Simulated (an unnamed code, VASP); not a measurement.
**One calculation of Nb16N, two programs**

The input INCAR:

```
SYSTEM = Nb16N
  ALGO = Normal
  EDIFF = 1E-7
  ENCUT = 520
  GGA = PE
  ISIF = 2
  ISMEAR = 1
  KPAR = 4
  LASPH = .True.
  LCHARG = .False.
  LREAL = Auto
  LWAVE = .False.
  NBANDS = 120
  NELM = 60
  PREC = Accurate
  SIGMA = 0.1
```

Contents of KPOINTS:

```
k-points
0
Gamma
  5 5 5
  0 0 0
```

File POSCAR:

```
Nb16N
1.0
    6.6171497900      0.0000000000      0.0000000000
    0.0000000000      6.6171497900      0.0000000000
    0.0000000000      0.0000000000      6.6171497900
Nb N
16 1
Direct
   -0.0034348200     -0.0004307500     -0.0005588400
    0.2501811300      0.2420307600      0.2419240400
    0.0014701600     -0.0004322000      0.4994479600
    0.2501910000      0.2420347200      0.7569699000
    0.0015026500      0.4995645300     -0.0005509200
    0.2501711400      0.7571119400      0.2419244800
    0.0437238400      0.4995688700      0.4994467100
    0.2501810800      0.7571105300      0.7569753600
    0.5038011100     -0.0004349600     -0.0005496800
    0.7501844900      0.2548438100      0.2547093700
    0.4988902900     -0.0004343700      0.4994448000
    0.7501902200      0.2548481000      0.7441742500
    0.4988599700      0.4995718800     -0.0005484500
    0.7501788400      0.7442863800      0.2547079900
    0.4566489100      0.4995742200      0.4994424200
    0.7501850100      0.7442847200      0.7441799600
    0.7501846300      0.4995467400      0.4994389600
```

Input for the unnamed code:

```yaml
crystal:
  lattice:
    - [6.61714979, 0.0, 0.0]
    - [0.0, 6.61714979, 0.0]
    - [0.0, 0.0, 6.61714979]
  atoms:
    - { symbol: Nb, position: [-0.00343482, -0.00043075, -0.00055884] }
    - { symbol: Nb, position: [0.25018113, 0.24203076, 0.24192404] }
    - { symbol: Nb, position: [0.00147016, -0.0004322, 0.49944796] }
    - { symbol: Nb, position: [0.250191, 0.24203472, 0.7569699] }
    - { symbol: Nb, position: [0.00150265, 0.49956453, -0.00055092] }
    - { symbol: Nb, position: [0.25017114, 0.75711194, 0.24192448] }
    - { symbol: Nb, position: [0.04372384, 0.49956887, 0.49944671] }
    - { symbol: Nb, position: [0.25018108, 0.75711053, 0.75697536] }
    - { symbol: Nb, position: [0.50380111, -0.00043496, -0.00054968] }
    - { symbol: Nb, position: [0.75018449, 0.25484381, 0.25470937] }
    - { symbol: Nb, position: [0.49889029, -0.00043437, 0.4994448] }
    - { symbol: Nb, position: [0.75019022, 0.2548481, 0.74417425] }
    - { symbol: Nb, position: [0.49885997, 0.49957188, -0.00054845] }
    - { symbol: Nb, position: [0.75017884, 0.74428638, 0.25470799] }
    - { symbol: Nb, position: [0.45664891, 0.49957422, 0.49944242] }
    - { symbol: Nb, position: [0.75018501, 0.74428472, 0.74417996] }
    - { symbol: "N", position: [0.75018463, 0.49954674, 0.49943896] }
basis:
  ecutwfc: 420
  xc_grid: 2
hamiltonian:
  xc: pbe
  pseudopotentials: { kind: paw, paw: { folder: soft_1 } }
kpoints:
  mp_grid: { grid: [5, 5, 5] }
scf:
  occupations: { method: methfessel_paxton, width: 0.1 }
  max_iter: 140
output:
  forces: true
  eigenvalues: true
checkpoint:
  write: "../q0.start.mesh.run"
  compress: false
  write_wavefunctions: false
  write_every: 100000
```

Alike in both runs: task single point; functional PBE; k mesh 5 × 5 × 5; occupations methfessel-paxton of order 1, width 0.1 eV; no spin polarisation.

```csv
,VASP,unnamed code
version,VASP 6.6.1,unnamed code
potentials or method,"VASP PAW PBE potentials, release 64 (Nb_sv, N)",plane-wave PAW DFT
plane-wave cutoff (eV),520,420
valence electrons in the cell,213,213
```

|  | VASP | unnamed code | unnamed code less VASP |
| --- | --- | --- | --- |
| rms of the force components (eV/Å) | 0.101 | 0.102 | +0.0010 |

Atom by atom the forces differ by 0.004 eV/Å (rms over components). The unnamed code's warnings: near symmetry operation missed by atoms.

Time and hardware:

- unnamed code: 18 s of wall time on 8 threads of an Intel Xeon 6975P-C (Granite Rapids), started by `dft run input.yaml --threads 8 --pin off --max-ram 18841MiB --backend cpu --events-out ev --progress --plain --runs-dir out`.

Each time is that of a single run on a shared host, so it is rough. A time includes anything else that the run computed. The unnamed code was a development build.
